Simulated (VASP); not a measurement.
# Al3Co4H in VASP: single point with PBEsol

Aim: the single point of Al3Co4H with PBEsol.

All numbers are computed with VASP 6.6.1; they aren't measurements. Logs are shortened: lines on timing, memory, paths and dates and some standing lists are left out, and cuts for length are marked.

**1. The cell of the first run**

The cell holds a slab with vacuum, 8 atoms: a = 2.823 Å, b = 2.823 Å, c = 27.468 Å, α = 90.00°, β = 90.00°, γ = 90.00°.

**2. Single point, PBEsol**

Input file INCAR:

```
  ALGO = Normal
  DIPOL = 0.5 0.5 0.486
  EDIFF = 1E-6
  ENCUT = 520
  GGA = PS
  IDIPOL = 3
  ISIF = 2
  ISMEAR = 0
  LASPH = T
  LCHARG = T
  LDIPOL = T
  LELF = T
  LREAL = F
  LVACPOTAV = T
  LVHAR = T
  LWAVE = F
  NBANDS = 33
  NELM = 100
  PREC = Accurate
  SIGMA = 0.1
```

Input file KPOINTS:

```
k-points
0
Gamma
  10 10 1
```

Input file POSCAR:

```
Al3Co4H
1.0
    2.8225855360      0.0000000000      0.0000000000
    0.0000000000      2.8225855360      0.0000000000
    0.0000000000      0.0000000000     27.4677566081
Co Al H
4 3 1
Direct
    0.5000000000      0.5000000000      0.3094537396
    0.5000000000      0.5000000000      0.4122136983
    0.5000000000      0.5000000000      0.5142211323
    0.5000000000      0.5000000000      0.6162705279
    0.0000000000      0.0000000000      0.3608337189
    0.0000000000      0.0000000000      0.4635601249
    0.0000000000      0.0000000000      0.5678158242
    0.0000000000      0.5000000000      0.6463435686
```

Potentials or basis: VASP PAW PBE potentials, release 64 (Co, Al, H).

The run is started by

```
cat potpaw_PBE.64/Co/POTCAR potpaw_PBE.64/Al/POTCAR potpaw_PBE.64/H/POTCAR > POTCAR
mpirun -np 1 vasp_std > vasp.out
```

OUTCAR:

```text
EDIFF = 1E-6
   ENCUT = 520
   GGA = PS
   ISIF = 2
   ISMEAR = 0
   LASPH = T
   LREAL = F
   NELM = 100
   PREC = Accurate

 ion  position               nearest neighbor table
   1  0.500  0.500  0.309-   5 2.44   5 2.44   5 2.44   5 2.44   2 2.82
   2  0.500  0.500  0.412-   6 2.44   6 2.44   6 2.44   6 2.44   5 2.44   5 2.44   5 2.44   5 2.44
                             3 2.80   1 2.82
   3  0.500  0.500  0.514-   6 2.43   6 2.43   6 2.43   6 2.43   7 2.48   7 2.48   7 2.48   7 2.48
                             2 2.80   4 2.80
   4  0.500  0.500  0.616-   8 1.64   8 1.64   7 2.40   7 2.40   7 2.40   7 2.40   3 2.80
   5  0.000  0.000  0.361-   1 2.44   1 2.44   1 2.44   1 2.44   2 2.44   2 2.44   2 2.44   2 2.44
                             6 2.82
   6  0.000  0.000  0.464-   3 2.43   3 2.43   3 2.43   3 2.43   2 2.44   2 2.44   2 2.44   2 2.44
                             5 2.82   7 2.86
   7  0.000  0.000  0.568-   4 2.40   4 2.40   4 2.40   4 2.40   3 2.48   3 2.48   3 2.48   3 2.48
                             6 2.86
   8  0.000  0.500  0.646-   4 1.64   4 1.64

  LATTYP: Found a simple tetragonal cell.
 ALAT       =     2.8225855360
 C/A-ratio  =     9.7314169076

  Lattice vectors:

 A1 = (   2.8225855360,   0.0000000000,   0.0000000000)
 A2 = (   0.0000000000,   2.8225855360,   0.0000000000)
 A3 = (   0.0000000000,   0.0000000000,  27.4677566081)

Analysis of symmetry for initial positions (statically):
=====================================================================
 Subroutine PRICEL returns:
 Original cell was already a primitive cell.

 Routine SETGRP: Setting up the symmetry group for a
 simple tetragonal supercell.

 Subroutine GETGRP returns: Found  4 space group operations
 (whereof  4 operations were pure point group operations)
 out of a pool of 16 trial point group operations.

The static configuration has the point symmetry C_2v.

Analysis of symmetry for dynamics (positions and initial velocities):
=====================================================================
 Subroutine PRICEL returns:
 Original cell was already a primitive cell.

 Routine SETGRP: Setting up the symmetry group for a
 simple tetragonal supercell.

 Subroutine GETGRP returns: Found  4 space group operations
 (whereof  4 operations were pure point group operations)
 out of a pool of 16 trial point group operations.

The dynamic configuration has the point symmetry C_2v.

 Subroutine INISYM returns: Found  4 space group operations
 (whereof  4 operations are pure point group operations),
 and found     1 'primitive' translations

----------------------------------------------------------------------------------------

                                     Primitive cell

  volume of cell :     218.8353

  direct lattice vectors                    reciprocal lattice vectors
     2.822585536  0.000000000  0.000000000     0.354285100  0.000000000  0.000000000
     0.000000000  2.822585536  0.000000000     0.000000000  0.354285100  0.000000000
     0.000000000  0.000000000 27.467756608     0.000000000  0.000000000  0.036406322

  length of vectors
     2.822585536  2.822585536 27.467756608     0.354285100  0.354285100  0.036406322

  position of ions in fractional coordinates (direct lattice)
     0.500000000  0.500000000  0.309453740
     0.500000000  0.500000000  0.412213698
     0.500000000  0.500000000  0.514221132
     0.500000000  0.500000000  0.616270528
     0.000000000  0.000000000  0.360833719
     0.000000000  0.000000000  0.463560125
     0.000000000  0.000000000  0.567815824
     0.000000000  0.500000000  0.646343569

  ion indices of the primitive-cell ions
   primitive index   ion index
                 1           1
                 2           2
                 3           3
                 4           4
                 5           5
                 6           6
                 7           7
                 8           8

----------------------------------------------------------------------------------------

 KPOINTS: k-points

Automatic generation of k-mesh.
 Grid dimensions read from file:
 generate k-points for:   10   10    1

 Generating k-lattice:

  Cartesian coordinates                     Fractional coordinates (reciprocal lattice)
     0.035428510  0.000000000  0.000000000     0.100000000  0.000000000  0.000000000
     0.000000000  0.035428510  0.000000000     0.000000000  0.100000000  0.000000000
     0.000000000  0.000000000  0.036406322     0.000000000  0.000000000  1.000000000

  Length of vectors
     0.035428510  0.035428510  0.036406322

  Shift w.r.t. Gamma in fractional coordinates (k-lattice)
     0.000000000  0.000000000  0.000000000

 Subroutine IBZKPT returns following result:
 ===========================================

 Found     36 irreducible k-points:

 Following reciprocal coordinates:
            Coordinates               Weight
  0.000000  0.000000  0.000000      1.000000
  0.100000  0.000000  0.000000      2.000000
  0.000000  0.100000  0.000000      2.000000
  0.200000  0.000000  0.000000      2.000000
  0.000000  0.200000  0.000000      2.000000
  0.300000  0.000000  0.000000      2.000000
[... 16 lines left out ...]
 -0.200000  0.300000  0.000000      4.000000
  0.400000  0.200000  0.000000      4.000000
 [... further k-points ...]
   k-points           NKPTS =     36   k-points in BZ     NKDIM =     36   number of bands    NBANDS=     33
   number of dos      NEDOS =    301   number of ions     NIONS =      8
   total plane-waves  NPLWV = 120960
   dimension x,y,z NGX =    24 NGY =   24 NGZ =  210
   dimension x,y,z NGXF=    48 NGYF=   48 NGZF=  420
   ions per type =               4   3   1
   NGX,Y,Z   is equivalent  to a cutoff of  14.14, 14.14, 12.71 a.u.
   NGXF,Y,Z  is equivalent  to a cutoff of  28.27, 28.27, 25.42 a.u.
 SYSTEM =  unknown system
   PREC   = accura    normal or accurate (medium, high low for compatibility)
   ISTART =      0    job   : 0-new  1-cont  2-samecut
   ICHARG =      2    charge: 1-file 2-atom 10-const
   ISPIN  =      1    spin polarized calculation?
   LNONCOLLINEAR =      F non collinear calculations
   LSORBIT =      F    spin-orbit coupling
   LASPH  =      T    aspherical Exc in radial PAW
   ENCUT  =  520.0 eV  38.22 Ry    6.18 a.u.   5.25  5.25 51.07*2*pi/ulx,y,z
   NELM   =    100;   NELMIN=  2; NELMDL= -5     # of ELM steps
   EDIFF  = 0.1E-05   stopping-criterion for ELM
   LREAL  =      F    real-space projection
   EDIFFG = 0.1E-04   stopping-criterion for IOM
   NSW    =      0    number of steps for IOM
   IBRION =     -1    ionic relax: 0-MD 1-quasi-New 2-CG
   NFREE  =      0    steps in history (QN), initial steepest desc. (CG)
   ISIF   =      2    stress and relaxation
   ISYM   =      2    0-nonsym 1-usesym 2-fastsym
   POTIM  = 0.5000    time-step for ionic-motion
   TEBEG  =    0.0;   TEEND  =   0.0 temperature during run
   PSTRESS=    0.0 pullay stress
   NELECT =      46.0000    total number of electrons
   NUPDOWN=      -1.0000    fix difference up-down
   EMIN   =  10.00;   EMAX   =-10.00  energy-range for DOS
   EFERMI =   0.00;   METHOD = LEGACY
   ISMEAR =     0;   SIGMA  =   0.10  broadening in eV -4-tet -1-fermi 0-gaus
   EFERMI_NEDOS =   21; number of points for ismear=-14 and -15
   IALGO  =     38    algorithm
   IMIX   =      4    mixing-type and parameters
     AMIX     =   0.40;   BMIX     =  1.00
     AMIX_MAG =   1.60;   BMIX_MAG =  1.00
  volume/ion in A,a.u.               =      27.35       184.60
  Fermi-wavevector in a.u.,A,eV,Ry     =   0.973393  1.839446 12.891443  0.947494
  Thomas-Fermi vector in A             =   2.103769
   LORBIT       =      0    0 simple, 1 ext, 2 COOP (PROOUT), +10 PAW based schemes
   GGA     = PS    functional components
   LHFCALC =     F    Hartree Fock is set to
   AEXX    =    0.0000 exact exchange contribution
   IVDW    =     0    specifies the selected vdW correction
   LEPSILON=     F    determine dielectric tensor
   LRPA    =     F    only Hartree local field effects (RPA)
 non-spin polarized calculation
 Gauss-broadening in eV      SIGMA  =   0.10
  energy-cutoff  :      520.00
  volume of cell :      218.84
 maximum number of plane-waves:      5967
 NGX is ok and might be reduce to    24
   NGX = 11   NGY = 11   NGZ =103

 number of electron      45.9999979 magnetization

 dipolmoment           0.000000      0.000000      0.048297 electrons x Angstroem

 Free energy of the ion-electron system (eV)
  ---------------------------------------------------
  ext. energy  EPLUGINS =         0.00000000
  ---------------------------------------------------
  free energy    TOTEN  =       -47.19471585 eV

  energy without entropy =      -47.15364478  energy(sigma->0) =      -47.17418032

 E-fermi :   0.5735     XC(G=0):  -5.4286

 val. band max:        0.5715366131   @ k =   0.5000   0.5000   0.0000
 cond. band min:       0.5801016922   @ k =   0.2000   0.2000   0.0000
 fundamental gap:      0.0085650790
 Fermi energy:         0.5734765247

 k-point     1 :       0.0000    0.0000    0.0000
  band No.  band energies     occupation
      1     -10.1235      2.00000
      2      -9.0965      2.00000
      3      -7.6369      2.00000
      4      -5.8305      2.00000
      5      -4.1024      2.00000
      6      -2.7130      2.00000
[... 25 lines left out ...]
     32       7.3726      0.00000
     33       7.4073      0.00000

 k-point     2 :       0.1000    0.0000    0.0000
  band No.  band energies     occupation
      1      -9.9317      2.00000
      2      -8.9097      2.00000
      3      -7.4651      2.00000
      4      -5.6601      2.00000
      5      -3.9994      2.00000
      6      -2.6516      2.00000
[... 25 lines left out ...]
     32       6.5188      0.00000
     33       6.9301      0.00000
[... 754 lines left out ...]
     32       6.3200      0.00000
     33       6.5041      0.00000

 k-point    24 :       0.4000    0.2000    0.0000
  band No.  band energies     occupation
      1      -6.5762      2.00000
      2      -5.7355      2.00000
      3      -4.8167      2.00000
      4      -3.7943      2.00000
      5      -3.7194      2.00000
      6      -3.1503      2.00000
[... 25 lines left out ...]
     32       6.3317      0.00000
     33       6.8449      0.00000

 [... further k-points ...]

------------------------ aborting loop because EDIFF is reached ----------------------------------------

  FORCE on cell =-STRESS in cart. coord.  units (eV):
  Direction    XX          YY          ZZ          XY          YZ          ZX
  --------------------------------------------------------------------------------------
  -------------------------------------------------------------------------------------
  Total       -5.1236280     -2.5566974     -0.7619628      0.0000000      0.0000000      0.0000000
  in kB      -37.5120465    -18.7185626     -5.5786217      0.0000000      0.0000000      0.0000000
  external PRESSURE =     -20.6030769 kB  Pullay stress =       0.0000000 kB

 VOLUME and BASIS-vectors are now :
 -----------------------------------------------------------------------------
  energy-cutoff  :      520.00
  volume of cell :      218.84
      direct lattice vectors                 reciprocal lattice vectors
     2.822585536  0.000000000  0.000000000     0.354285100  0.000000000  0.000000000
     0.000000000  2.822585536  0.000000000     0.000000000  0.354285100  0.000000000
     0.000000000  0.000000000 27.467756608     0.000000000  0.000000000  0.036406322

 POSITION                                       TOTAL-FORCE (eV/Angst)
 -----------------------------------------------------------------------------------
      1.41129      1.41129      8.50000         0.000000      0.000000      0.699323
      1.41129      1.41129     11.32259         0.000000      0.000000      0.121124
      1.41129      1.41129     14.12450         0.000000      0.000000     -0.006513
      1.41129      1.41129     16.92757         0.000000      0.000000      0.013399
      0.00000      0.00000      9.91129         0.000000      0.000000     -0.830664
      0.00000      0.00000     12.73296         0.000000      0.000000      0.014884
      0.00000      0.00000     15.59663         0.000000      0.000000     -0.022480
      0.00000      1.41129     17.75361         0.000000      0.000000      0.010927
 -----------------------------------------------------------------------------------
    total drift:                                0.000000     -0.000000     -0.000243

  FREE ENERGIE OF THE ION-ELECTRON SYSTEM (eV)
  ---------------------------------------------------
  free  energy   TOTEN  =       -47.1947158536 eV

  energy  without entropy=      -47.1536447785  energy(sigma->0) =      -47.17418032

 vacuum level on the upper side and lower side of the slab         6.223         5.127
```

It took 7.8 min on 1 thread of Intel Xeon 6975P-C (Granite Rapids), shared host; peak memory 0.47 GiB.

Results:

* Free energy: -47.1947 eV
* Largest force: 0.831 eV/Å
* Band gap on the k mesh: zero (bands 23 and 24 overlap by 0.82 eV)

Forces in eV/Å, atoms in the order of the input:
```
Co   0.000  0.000  0.699
Co   0.000  0.000  0.121
Co   0.000  0.000 -0.007
Co   0.000  0.000  0.013
Al   0.000  0.000 -0.831
Al   0.000  0.000  0.015
Al   0.000  0.000 -0.022
H    0.000  0.000  0.011
```

Levels at points of the mesh, in eV from the Fermi level:
```csv
k point,band 20,band 21,band 22,band 23,band 24,band 25,band 26,band 27
"(0.00, 0.00, 0.00)",-0.37,-0.34,-0.31,-0.30,-0.17,0.06,0.94,2.43
"(0.50, 0.00, 0.00)",-0.61,-0.49,-0.23,-0.18,-0.07,0.16,0.38,0.49
"(0.00, 0.50, 0.00)",-0.61,-0.57,-0.49,-0.39,-0.18,0.04,0.33,0.48
"(0.50, 0.50, 0.00)",-0.03,0.00,0.19,0.51,0.85,1.31,2.66,2.69
```

Caveat: the PAW data sets were made with another functional, which shifts forces and pressure a little; the run has no spin polarisation. Spin polarisation is off, so any magnetic state and its effect on volume and gap are missing.
